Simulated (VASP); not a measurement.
# Rh: single point with PBE

Crystal: Rh.

```
CELL_PARAMETERS angstrom
0.00000 1.91492 1.91492
1.91492 0.00000 1.91492
1.91492 1.91492 0.00000
ATOMIC_POSITIONS crystal
Rh 0.00000 0.00000 0.00000
```

| Quantity | Value |
| --- | --- |
| Program | VASP 6.6.1 |
| Task | single point |
| Functional | PBE |
| Potentials or basis | VASP PAW PBE potentials, release 64 (Rh_pv) |
| Cutoff | 500 eV |
| k mesh | 18 × 18 × 18 |
| Occupations | gaussian, width 0.1 eV |
| Spin | no spin polarisation |
| Dipole correction | no |
| Further INCAR settings | ALGO = Normal; EDIFF = 1e-06; NBANDS = 14 |

```
Pressure               : 0.1 GPa
Band gap on the k mesh : zero (an odd number of electrons rules out a gap without spin polarisation)
```

Levels at points of the mesh, in eV from the Fermi level:
```csv
k point,band 4,band 5,band 6,band 7,band 8,band 9,band 10,band 11
"(0.00, 0.00, 0.00)",-7.81,-2.98,-2.98,-2.98,-0.97,-0.97,16.01,20.58
"(0.50, 0.00, 0.00)",-5.95,-3.06,-3.06,0.54,0.54,0.75,8.42,15.50
"(0.50, 0.50, 0.00)",-6.12,-5.76,0.51,0.94,0.94,3.24,12.00,13.20
```

It took 25 s on 1 thread of Intel(R) Xeon(R) Processor (Emerald Rapids), on a shared host, peak memory 0.15 GiB.
